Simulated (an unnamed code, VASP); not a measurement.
## Tl: VASP beside the unnamed code

```xyz
1
Lattice="-2.0491 2.0491 1.7417 2.0491 -2.0491 1.7417 2.0491 2.0491 -1.7417" Properties=species:S:1:pos:R:3 pbc="T T T"
Tl    0.0000    0.0000    0.0000
```

Alike in both runs: task single point; functional r2SCAN; k mesh 20 × 20 × 20; occupations gaussian, width 0.15 eV; no spin polarisation.

|  | VASP | unnamed code |
| --- | --- | --- |
| version | VASP 6.6.1 | unnamed code |
| potentials or method | VASP PAW PBE potentials, release 64 (Tl_d) | scalar-relativistic, plane waves, PAW |
| plane-wave cutoff (eV) | 520 | 500 |
| valence electrons in the cell | 13 | 13 |

The unnamed code gave:

| Item | Value |
| --- | --- |
| gap on the k mesh at the Fermi level (eV) | none |
| pressure (GPa) | 1.1 |
| traceless stress, the component that is largest in VASP (GPa) | 0.97 |

Question: What did VASP give for the same quantities?

Answer: gap on the k mesh at the Fermi level (eV): none; pressure (GPa): 1.0; traceless stress, the component that is largest in VASP (GPa): 0.98.

VASP's potentials were made for PBE, not for r2SCAN. A gap of «none» marks a metal or a gap that the smearing closes.

Neither program's run includes spin-orbit coupling.

Time and hardware:

- unnamed code: 25 s of wall time on 1 thread of an Arm Neoverse V1, started by `dft run input.yaml --threads 1 --pin off --max-ram 2560MiB --backend cpu --events-out ev --progress --plain --runs-dir out`.

Each run was timed once on a host shared with other jobs, which can slow it. A time includes anything else that the run computed. The unnamed code was a development build. These times show the scale of the cost.
